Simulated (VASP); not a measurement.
# Be2H3 (R32) in VASP: further runs, part 2 of 3

VASP 6.6.1. The steps go on from the part before.

## 3. Relaxation of cell and atoms, PBE

This run uses another cell than the first one, of 6.63 Å³/atom.

Input file INCAR:

```
PREC = Accurate
ENCUT = 600
EDIFF = 1E-7
ISMEAR = 0
SIGMA = 0.1
LREAL = F
LASPH = T
NELM = 80
ALGO = Normal
ISIF = 3
LWAVE = F
LCHARG = F
GGA = PE
IBRION = 2
NSW = 90
EDIFFG = -0.04
```

Input file KPOINTS:

```
Automatic mesh
0
Gamma
  6 6 6
```

Input file POSCAR:

```
Be2H3
1.0
    2.2796534500      1.3161585300      1.8409005900
   -2.2796534500      1.3161585300      1.8409005900
    0.0000000000     -2.6323170600      1.8409005900
Be H
2 3
Direct
    0.2599999900      0.2599999900      0.2599999900
    0.7400000100      0.7400000100      0.7400000100
    0.0000000000      0.2500000000      0.7500000000
    0.7500000000      0.0000000000      0.2500000000
    0.2500000000      0.7500000000      0.0000000000
```

Potentials or basis: VASP PAW PBE potentials, release 64 (Be, H).

On the command line:

```bash
cat potpaw_PBE.64/Be/POTCAR potpaw_PBE.64/H/POTCAR > POTCAR
mpirun -np 1 vasp_std > vasp.out
```

OUTCAR:

```text
PREC = Accurate
   ENCUT = 600
   EDIFF = 1E-7
   ISMEAR = 0
   LREAL = F
   LASPH = T
   NELM = 80
   ISIF = 3
   GGA = PE
   IBRION = 2
   NSW = 90
   EDIFFG = -0.04

 ion  position               nearest neighbor table
   1  0.260  0.260  0.260-
   2  0.740  0.740  0.740-
   3  0.000  0.250  0.750-
   4  0.750  0.000  0.250-
   5  0.250  0.750  0.000-

  LATTYP: Found a trigonal (rhomboedric) cell.
 ALAT       =     3.2121656381
 COS(alpha) =    -0.0073300553

  Lattice vectors:

 A1 = (   2.2796534500,   1.3161585300,   1.8409005900)
 A2 = (  -2.2796534500,   1.3161585300,   1.8409005900)
 A3 = (   0.0000000000,  -2.6323170600,   1.8409005900)

Analysis of symmetry for initial positions (statically):
=====================================================================
 Subroutine PRICEL returns:
 Original cell was already a primitive cell.

 Routine SETGRP: Setting up the symmetry group for a
 trigonal (rhombohedral) supercell.

 Subroutine GETGRP returns: Found  6 space group operations
 (whereof  6 operations were pure point group operations)
 out of a pool of 12 trial point group operations.

The static configuration has the point symmetry D_3 .

Analysis of symmetry for dynamics (positions and initial velocities):
=====================================================================
 Subroutine PRICEL returns:
 Original cell was already a primitive cell.

 Routine SETGRP: Setting up the symmetry group for a
 trigonal (rhombohedral) supercell.

 Subroutine GETGRP returns: Found  6 space group operations
 (whereof  6 operations were pure point group operations)
 out of a pool of 12 trial point group operations.

The dynamic configuration has the point symmetry D_3 .

 Subroutine INISYM returns: Found  6 space group operations
 (whereof  6 operations are pure point group operations),
 and found     1 'primitive' translations

----------------------------------------------------------------------------------------

                                     Primitive cell

  volume of cell :      33.1405

  direct lattice vectors                    reciprocal lattice vectors
     2.279653450  1.316158530  1.840900590     0.219331583  0.126631149  0.181070795
    -2.279653450  1.316158530  1.840900590    -0.219331583  0.126631149  0.181070795
     0.000000000 -2.632317060  1.840900590     0.000000000 -0.253262298  0.181070795

  length of vectors
     3.212165642  3.212165642  3.212165638     0.311333300  0.311333300  0.311333301

  position of ions in fractional coordinates (direct lattice)
     0.259999990  0.259999990  0.259999990
     0.740000010  0.740000010  0.740000010
     0.000000000  0.250000000  0.750000000
     0.750000000  0.000000000  0.250000000
     0.250000000  0.750000000  0.000000000

  ion indices of the primitive-cell ions
   primitive index   ion index
                 1           1
                 2           2
                 3           3
                 4           4
                 5           5

----------------------------------------------------------------------------------------

 KPOINTS: Automatic mesh

Automatic generation of k-mesh.
 Grid dimensions read from file:
 generate k-points for:    6    6    6

 Generating k-lattice:

  Cartesian coordinates                     Fractional coordinates (reciprocal lattice)
     0.036555264  0.021105191  0.030178466     0.166666667  0.000000000  0.000000000
    -0.036555264  0.021105191  0.030178466     0.000000000  0.166666667  0.000000000
     0.000000000 -0.042210383  0.030178466     0.000000000  0.000000000  0.166666667

  Length of vectors
     0.051888883  0.051888883  0.051888883

  Shift w.r.t. Gamma in fractional coordinates (k-lattice)
     0.000000000  0.000000000  0.000000000

 Subroutine IBZKPT returns following result:
 ===========================================

 Found     32 irreducible k-points:

 Following reciprocal coordinates:
            Coordinates               Weight
  0.000000  0.000000  0.000000      1.000000
  0.166667  0.000000 -0.000000      6.000000
  0.333333  0.000000  0.000000      6.000000
  0.500000  0.000000 -0.000000      3.000000
  0.166667  0.166667 -0.000000      6.000000
  0.333333  0.166667 -0.000000     12.000000
[... 16 lines left out ...]
  0.500000  0.500000  0.166667      6.000000
 -0.333333  0.500000  0.166667     12.000000
 [... further k-points ...]
   k-points           NKPTS =     32   k-points in BZ     NKDIM =     32   number of bands    NBANDS=      7
   number of dos      NEDOS =    301   number of ions     NIONS =      5
   total plane-waves  NPLWV =  21952
   dimension x,y,z NGX =    28 NGY =   28 NGZ =   28
   dimension x,y,z NGXF=    56 NGYF=   56 NGZF=   56
   ions per type =               2   3
   NGX,Y,Z   is equivalent  to a cutoff of  14.49, 14.49, 14.49 a.u.
   NGXF,Y,Z  is equivalent  to a cutoff of  28.98, 28.98, 28.98 a.u.
 SYSTEM =  unknown system
   PREC   = accura    normal or accurate (medium, high low for compatibility)
   ISTART =      0    job   : 0-new  1-cont  2-samecut
   ICHARG =      2    charge: 1-file 2-atom 10-const
   ISPIN  =      1    spin polarized calculation?
   LNONCOLLINEAR =      F non collinear calculations
   LSORBIT =      F    spin-orbit coupling
   LASPH  =      T    aspherical Exc in radial PAW
   ENCUT  =  600.0 eV  44.10 Ry    6.64 a.u.   6.42  6.42  6.42*2*pi/ulx,y,z
   NELM   =     80;   NELMIN=  2; NELMDL= -5     # of ELM steps
   EDIFF  = 0.1E-06   stopping-criterion for ELM
   LREAL  =      F    real-space projection
   EDIFFG = -.4E-01   stopping-criterion for IOM
   NSW    =     90    number of steps for IOM
   IBRION =      2    ionic relax: 0-MD 1-quasi-New 2-CG
   NFREE  =      1    steps in history (QN), initial steepest desc. (CG)
   ISIF   =      3    stress and relaxation
   ISYM   =      2    0-nonsym 1-usesym 2-fastsym
   POTIM  = 0.5000    time-step for ionic-motion
   TEBEG  =    0.0;   TEEND  =   0.0 temperature during run
   PSTRESS=    0.0 pullay stress
   NELECT =       7.0000    total number of electrons
   NUPDOWN=      -1.0000    fix difference up-down
   EMIN   =  10.00;   EMAX   =-10.00  energy-range for DOS
   EFERMI =   0.00;   METHOD = LEGACY
   ISMEAR =     0;   SIGMA  =   0.10  broadening in eV -4-tet -1-fermi 0-gaus
   EFERMI_NEDOS =   21; number of points for ismear=-14 and -15
   IALGO  =     38    algorithm
   IMIX   =      4    mixing-type and parameters
     AMIX     =   0.40;   BMIX     =  1.00
     AMIX_MAG =   1.60;   BMIX_MAG =  1.00
  volume/ion in A,a.u.               =       6.63        44.73
  Fermi-wavevector in a.u.,A,eV,Ry     =   0.974963  1.842412 12.933047  0.950552
  Thomas-Fermi vector in A             =   2.105464
   LORBIT       =      0    0 simple, 1 ext, 2 COOP (PROOUT), +10 PAW based schemes
   GGA     = PE    functional components
   LHFCALC =     F    Hartree Fock is set to
   AEXX    =    0.0000 exact exchange contribution
   IVDW    =     0    specifies the selected vdW correction
   LEPSILON=     F    determine dielectric tensor
   LRPA    =     F    only Hartree local field effects (RPA)
 conjugate gradient relaxation of ions
 non-spin polarized calculation
 Gauss-broadening in eV      SIGMA  =   0.10
  energy-cutoff  :      600.00
  volume of cell :       33.14
 maximum number of plane-waves:      1124
 NGX is ok and might be reduce to    28

--------------------------------------- Ionic step        1  -------------------------------------------

 number of electron       7.0000000 magnetization

 Free energy of the ion-electron system (eV)
  ---------------------------------------------------
  ext. energy  EPLUGINS =         0.00000000
  ---------------------------------------------------
  free energy    TOTEN  =       -14.20864704 eV

  energy without entropy =      -14.20315370  energy(sigma->0) =      -14.20590037

------------------------ aborting loop because EDIFF is reached ----------------------------------------

  FORCE on cell =-STRESS in cart. coord.  units (eV):
  Direction    XX          YY          ZZ          XY          YZ          ZX
  --------------------------------------------------------------------------------------
  -------------------------------------------------------------------------------------
  Total       -3.4031250     -3.4031250      0.1261482      0.0000000      0.0000000      0.0000000
  in kB     -164.5242298   -164.5242290      6.0986412      0.0000000      0.0000000      0.0000000
  external PRESSURE =    -107.6499392 kB  Pullay stress =       0.0000000 kB
[... 590 lines left out ...]
 k-point    24 :      -0.3333    0.5000    0.1667
  band No.  band energies     occupation
      1      -4.2902      2.00000
      2      -3.2280      2.00000
      3      -2.5541      2.00000
      4       2.0526      2.00000
      5       6.2268      0.00000
      6       7.8564      0.00000
      7      10.6959      0.00000

 [... further k-points ...]

[... ionic steps 4 to 23 ...]

--------------------------------------- Ionic step       24  -------------------------------------------

 number of electron       7.0000002 magnetization

------------------------ aborting loop because EDIFF is reached ----------------------------------------
[... 73 lines left out ...]
--------------------------------------- Ionic step       26  -------------------------------------------

 number of electron       7.0000001 magnetization

 Free energy of the ion-electron system (eV)
  ---------------------------------------------------
  ext. energy  EPLUGINS =         0.00000000
  ---------------------------------------------------
  free energy    TOTEN  =       -16.05575084 eV

  energy without entropy =      -16.05352565  energy(sigma->0) =      -16.05463825

 E-fermi :   3.3416     XC(G=0):  -8.8147

 val. band max:        3.2726341111   @ k =  -0.3333   0.1667   0.1667
 cond. band min:       3.4393263986   @ k =   0.5000   0.3333   0.0000
 fundamental gap:      0.1666922875
 Fermi energy:         3.3415990825
[... 272 lines left out ...]
  FREE ENERGIE OF THE ION-ELECTRON SYSTEM (eV)
  ---------------------------------------------------
  free  energy   TOTEN  =       -16.0557508410 eV

  energy  without entropy=      -16.0535256545  energy(sigma->0) =      -16.05463825

 reached required accuracy - stopping structural energy minimisation
```

It took 3.1 min on 1 thread of AMD EPYC (Zen 3), shared host; peak memory 0.13 GiB.

What came out:

```yaml
Free_energy: -16.0558 eV
Relaxed_volume: 7.57 Å³/atom
Relaxed_cell: a = 3.674 Å, b = 3.674 Å, c = 3.674 Å, α = 63.55°, β = 63.55°, γ = 63.55°
Space_group_after_relaxing_to_0.1_Å: R32 (No. 155)
Energy_gained_by_relaxing: 369.4 meV/atom
Ionic_steps: 26
Pressure_after_relaxing: 0.5 GPa
Largest_force_after_relaxing: 0.038 eV/Å
Band_gap_on_the_k_mesh: zero (an odd number of electrons rules out a gap without spin polarisation)
```

Forces in eV/Å, atoms in the order of the input:
```
Be   0.000  0.000  0.005
Be   0.000  0.000 -0.005
H    0.019 -0.033  0.000
H    0.019  0.033  0.000
H   -0.038  0.000  0.000
```

Stress tensor (GPa, compression positive):
```
0.65 0.00 0.00
0.00 0.65 0.00
0.00 0.00 0.22
```

Step by step:
```tsv
step	energy change (eV)	largest force (eV/Å)	pressure (GPa)	volume (Å³)
1	0.0000	0.6431	-10.76	33.14
2	-0.2984	0.7246	-6.91	31.04
3	-0.6556	0.6154	6.70	26.80
4	-0.6594	0.5870	10.63	25.97
5	-0.8319	0.3251	10.14	26.54
6	-0.9103	0.2270	11.15	27.22
7	-0.8549	0.7939	13.94	28.37
8	-1.0170	0.6899	6.19	30.86
9	-1.0470	0.6589	1.59	32.56
10	-1.1551	0.6376	0.88	32.78
11	-1.4323	0.6692	-1.73	33.44
12	-1.5501	0.6946	-6.98	34.79
13	-1.5942	0.5655	-5.03	34.28
14	-1.6994	0.4027	-2.17	33.36
15	-1.7506	0.2208	2.75	32.16
16	-1.7745	0.1536	2.66	32.75
17	-1.8173	0.0651	2.71	34.55
18	-1.8203	0.1433	2.84	35.21
19	-1.8362	0.1036	-0.06	36.87
20	-1.8364	0.1156	-0.36	37.06
21	-1.8389	0.0962	-0.30	37.15
22	-1.8429	0.0558	-0.14	37.44
23	-1.8435	0.0445	-0.10	37.57
24	-1.8456	0.0495	0.52	37.60
25	-1.8458	0.0619	0.73	37.61
26	-1.8471	0.0377	0.51	37.83
```

Final structure:
```cif
data_structure
_symmetry_space_group_name_H-M 'P 1'
_symmetry_Int_Tables_number 1
_cell_length_a 3.6743
_cell_length_b 3.6743
_cell_length_c 3.6743
_cell_angle_alpha 63.548
_cell_angle_beta 63.548
_cell_angle_gamma 63.548
_cell_volume 37.83
loop_
_atom_site_label
_atom_site_type_symbol
_atom_site_fract_x
_atom_site_fract_y
_atom_site_fract_z
_atom_site_occupancy
Be1 Be 0.29238 0.29238 0.29238 1
Be2 Be 0.70762 0.70762 0.70762 1
H1 H 0.00000 0.30069 0.69931 1
H2 H 0.69931 0.00000 0.30069 1
H3 H 0.30069 0.69931 0.00000 1
```

Caveat: an odd number of electrons without spin polarisation forces a metal; a magnetic or distorted state may lie lower.

## 4. Single point, PBE

Input file INCAR:

```
PREC = Accurate
ENCUT = 520
EDIFF = 1E-7
ISMEAR = 0
SIGMA = 0.1
LREAL = F
LASPH = T
NELM = 60
ALGO = Normal
ISIF = 2
LWAVE = F
LCHARG = T
GGA = PE
LELF = T
LVHAR = T
NBANDS = 12
```

Input file KPOINTS:

```
regular mesh
0
Gamma
  12 12 12
```

Input file POSCAR:

```
Be2H3
1.0
    2.0115928877      1.1613936952      3.0468562408
   -2.0115928877      1.1613936952      3.0468562408
    0.0000000000     -2.3227873904      3.0468562408
Be H
2 3
Direct
    0.3655685991      0.3655685991      0.3655685991
    0.6344314009      0.6344314009      0.6344314009
    0.0000000000      0.3154897008      0.6845102992
    0.6845102992      0.0000000000      0.3154897008
    0.3154897008      0.6845102992      0.0000000000
```

Potentials or basis: VASP PAW PBE potentials, release 64 (Be, H).

On the command line:

```bash
cat potpaw_PBE.64/Be/POTCAR potpaw_PBE.64/H/POTCAR > POTCAR
mpirun -np 1 vasp_std > vasp.out
```

OUTCAR:

```text
PREC = Accurate
   ENCUT = 520
   EDIFF = 1E-7
   ISMEAR = 0
   LREAL = F
   LASPH = T
   NELM = 60
   ISIF = 2
   GGA = PE

 ion  position               nearest neighbor table
   1  0.366  0.366  0.366-   3 1.41   5 1.41   4 1.41
   2  0.634  0.634  0.634-   4 1.41   5 1.41   3 1.41
   3  0.000  0.315  0.685-   1 1.41   2 1.41
   4  0.685  0.000  0.315-   2 1.41   1 1.41
   5  0.315  0.685  0.000-   1 1.41   2 1.41

  LATTYP: Found a trigonal (rhomboedric) cell.
 ALAT       =     3.8312757945
 COS(alpha) =     0.4486551187

  Lattice vectors:

 A1 = (   2.0115928877,   1.1613936952,   3.0468562408)
 A2 = (  -2.0115928877,   1.1613936952,   3.0468562408)
 A3 = (   0.0000000000,  -2.3227873904,   3.0468562408)

Analysis of symmetry for initial positions (statically):
=====================================================================
 Subroutine PRICEL returns:
 Original cell was already a primitive cell.

 Routine SETGRP: Setting up the symmetry group for a
[... 190 lines left out ...]
      8       9.4430      0.00000
      9      10.7136      0.00000
     10      11.4907      0.00000
     11      12.1680      0.00000
     12      12.1680      0.00000
[... 331 lines left out ...]
 k-point    24 :      -0.4167    0.1667   -0.0000
  band No.  band energies     occupation
      1      -5.9785      2.00000
      2      -5.4995      2.00000
      3      -3.3915      2.00000
      4       2.3644      0.00000
      5       5.8452      0.00000
      6       6.7740      0.00000
      7       7.6360      0.00000
      8       8.8893      0.00000
      9      10.0417      0.00000
     10      12.4807      0.00000
     11      13.6666      0.00000
     12      14.0184      0.00000

 [... further k-points ...]

------------------------ aborting loop because EDIFF is reached ----------------------------------------

  FORCE on cell =-STRESS in cart. coord.  units (eV):
  Direction    XX          YY          ZZ          XY          YZ          ZX
  --------------------------------------------------------------------------------------
  -------------------------------------------------------------------------------------
  Total        0.0011839      0.0011839     -0.0349458      0.0000000     -0.0000000      0.0000000
  in kB        0.0444141      0.0444141     -1.3109390      0.0000000     -0.0000000      0.0000000
  external PRESSURE =      -0.4073703 kB  Pullay stress =       0.0000000 kB

 VOLUME and BASIS-vectors are now :
 -----------------------------------------------------------------------------
  energy-cutoff  :      520.00
  volume of cell :       42.71
      direct lattice vectors                 reciprocal lattice vectors
     2.011592888  1.161393695  3.046856241     0.248559240  0.143505744  0.109402383
    -2.011592888  1.161393695  3.046856241    -0.248559240  0.143505744  0.109402383
     0.000000000 -2.322787390  3.046856241     0.000000000 -0.287011489  0.109402383

 POSITION                                       TOTAL-FORCE (eV/Angst)
 -----------------------------------------------------------------------------------
      0.00000      0.00000      3.34150         0.000000     -0.000000      0.004841
      0.00000      0.00000      5.79906         0.000000     -0.000000     -0.004841
     -0.63464     -1.22356      3.04686         0.004554     -0.007887     -0.000000
      1.37696      0.06217      3.04686         0.004554      0.007887     -0.000000
     -0.74232      1.16139      3.04686        -0.009107      0.000000     -0.000000
 -----------------------------------------------------------------------------------
    total drift:                               -0.000000      0.000000     -0.000000

  FREE ENERGIE OF THE ION-ELECTRON SYSTEM (eV)
  ---------------------------------------------------
  free  energy   TOTEN  =       -16.5017703507 eV

  energy  without entropy=      -16.4987183489  energy(sigma->0) =      -16.50024435
```

OSZICAR:

```text
N       E                     dE             d eps       ncg     rms          rms(c)
DAV:   1    -0.213902604199E+01   -0.21390E+01   -0.25986E+03  4536   0.426E+02
DAV:   2    -0.170054903928E+02   -0.14866E+02   -0.14460E+02  5708   0.850E+01
DAV:   3    -0.174993630748E+02   -0.49387E+00   -0.49236E+00  6032   0.128E+01
DAV:   4    -0.175006253275E+02   -0.12623E-02   -0.12622E-02  5012   0.694E-01
DAV:   5    -0.175006284679E+02   -0.31404E-05   -0.31403E-05  5864   0.369E-02    0.571E+00
DAV:   6    -0.168039965926E+02    0.69663E+00   -0.31635E-01  5464   0.241E+00    0.314E+00
DAV:   7    -0.164983788306E+02    0.30562E+00   -0.61054E-01  5628   0.353E+00    0.399E-01
DAV:   8    -0.165026344382E+02   -0.42556E-02   -0.25854E-02  4972   0.785E-01    0.175E-01
DAV:   9    -0.165016307063E+02    0.10037E-02   -0.20392E-03  5316   0.187E-01    0.350E-02
DAV:  10    -0.165017750288E+02   -0.14432E-03   -0.30210E-04  5168   0.953E-02    0.227E-02
DAV:  11    -0.165017699690E+02    0.50598E-05   -0.44443E-05  5788   0.271E-02    0.586E-03
DAV:  12    -0.165017703182E+02   -0.34915E-06   -0.31456E-06  5084   0.960E-03    0.384E-04
DAV:  13    -0.165017703507E+02   -0.32491E-07   -0.87784E-08  5836   0.166E-03
   1 F= -.16501770E+02 E0= -.16500244E+02  d E =-.305200E-02
```

stdout:

```text
POSCAR found type information on POSCAR BeH
 POSCAR found :  2 types and       5 ions
 scaLAPACK will be used
 LDA part: xc-table for (Slater+PW92), standard interpolation
 POSCAR, INCAR and KPOINTS ok, starting setup
 FFT: planning ... GRIDC
 FFT: planning ... GRID_SOFT
 FFT: planning ... GRID
 WAVECAR not read
 entering main loop
```

Wall time 31 s (1 thread of Intel Xeon 6975P-C (Granite Rapids), shared host); peak memory 0.21 GiB.

Results:

```
Free energy            : -16.5018 eV
Pressure               : 0.0 GPa
Largest force          : 0.009 eV/Å
Band gap on the k mesh : zero (an odd number of electrons rules out a gap without spin polarisation)
```

Forces in eV/Å, atoms in the order of the input:
```
Be   0.000  0.000  0.005
Be   0.000  0.000 -0.005
H    0.005 -0.008  0.000
H    0.005  0.008  0.000
H   -0.009  0.000  0.000
```

Stress tensor (GPa, compression positive):
```
 0.00  0.00  0.00
 0.00  0.00  0.00
 0.00  0.00 -0.13
```

Caveat: an odd number of electrons without spin polarisation forces a metal; a magnetic or distorted state may lie lower.

(Continued in part 3 of 3.)

The gap in the log of VASP goes by the Fermi energy; the results here count the filled bands.